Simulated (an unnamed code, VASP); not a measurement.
## Two plane-wave programs on Hg

Contents of INCAR:

```
AGGAC = 1.0
AGGAX = 1.0
ALDAC = 0.0
ALDAX = 1.0
ALGO = Normal
EDIFF = 1E-6
EDIFFG = -0.01
ENCUT = 600
GGA = B5
IBRION = 2
ISIF = 3
ISMEAR = -1
LASPH = T
LCHARG = F
LREAL = F
LWAVE = F
NELM = 100
NSW = 80
PREC = Accurate
SIGMA = 0.1
```

KPOINTS

```
k-points
0
Gamma
  12 12 12
```

The input POSCAR:

```
Hg
1.0
    0.0000000000      2.2595506664      2.2595506664
    2.2595506664      0.0000000000      2.2595506664
    2.2595506664      2.2595506664      0.0000000000
Hg
1
Direct
    0.0000000000      0.0000000000      0.0000000000
```

Input for the unnamed code:

```yaml
crystal:
  lattice:
    - [0.0, 2.2595506664, 2.2595506664]
    - [2.2595506664, 0.0, 2.2595506664]
    - [2.2595506664, 2.2595506664, 0.0]
  atoms:
    - { symbol: Hg, position: [0.0, 0.0, 0.0] }
hamiltonian:
  xc: blyp
  pseudopotentials:
    kind: paw
    paw:
      Hg: "pseudopotentials/Hg.paw"
basis:
  ecutwfc: 420
  fft_grid_basis: typed
kpoints:
  mp_grid: { grid: [12, 12, 12], shift: [0, 0, 0] }
magnetization:
  spin_polarized: false
scf:
  occupations: { method: fermi_dirac, width: 0.1 }
relax:
  max_steps: 60
  f_tol: 0.01
  cell: {}
```

Alike in both runs: task relaxation of cell and atoms; functional BLYP; k mesh 12 × 12 × 12; occupations fermi-dirac, width 0.1 eV; no spin polarisation.

```csv
,VASP,unnamed code
version,VASP 6.6.1,unnamed code
potentials or method,"VASP PAW PBE potentials, release 64 (Hg), cutoff 600 eV","plane waves (420 eV) with PAW, scalar-relativistic"
valence electrons in the cell,12,20
```

VASP gave:

```
relaxed volume (Å³/atom)                                        : 49.74
relaxed length of the cell vector where the two differ most in proportion (Å) : 4.128
```

Q: Which values does the unnamed code return?

A: Relaxed volume (Å³/atom): 153.87; relaxed length of the cell vector where the two differ most in proportion (Å): 6.015.

VASP's potentials were made for PBE, not for BLYP. One of these differences is far larger than is usual between the two programs; its cause wasn't traced. VASP's potentials hold 12 valence electrons a cell and the unnamed code's 20, so a difference there can come from the potentials and not from the codes.

Neither program's run includes spin-orbit coupling. Noted on VASP's run: the volume moved by over 15 %.
